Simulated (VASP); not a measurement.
# C: single point with PBE

The system is C, a slab with vacuum.

```
C
1.0
     2.46537    0.00000    0.00000
    -1.23269    2.13508    0.00000
     0.00000    0.00000   19.39381
C
4
Direct
  0.00000 0.00000 0.41253
  0.66667 0.33333 0.41250
  0.00000 0.00000 0.58747
  0.33333 0.66667 0.58750
```

| Quantity | Value |
| --- | --- |
| Program | VASP 6.6.1 |
| Task | single point |
| Functional | PBE |
| Potentials or basis | VASP PAW PBE potentials, release 64 (C) |
| Cutoff | 520 eV |
| k mesh | 15 × 15 × 1 |
| Occupations | gaussian, width 0.05 eV |
| Spin | no spin polarisation |

* Largest force: 0.049 eV/Å
* Band gap on the k mesh: zero (filled and empty bands touch)

Forces on the atoms (eV/Å):
```
C    0.000  0.000 -0.049
C    0.000  0.000 -0.049
C    0.000  0.000  0.049
C    0.000  0.000  0.049
```

Levels at points of the mesh, in eV from the Fermi level:
```tsv
k point	band 4	band 5	band 6	band 7	band 8	band 9	band 10	band 11	band 12	band 13
(0.00, 0.00, 0.00)	-7.14	-3.03	-3.03	-3.02	-3.02	3.42	3.83	4.60	5.93	6.23
```

It took 94 s on 1 thread of Intel Xeon 8481C, on a shared host, peak memory 0.2 GiB.
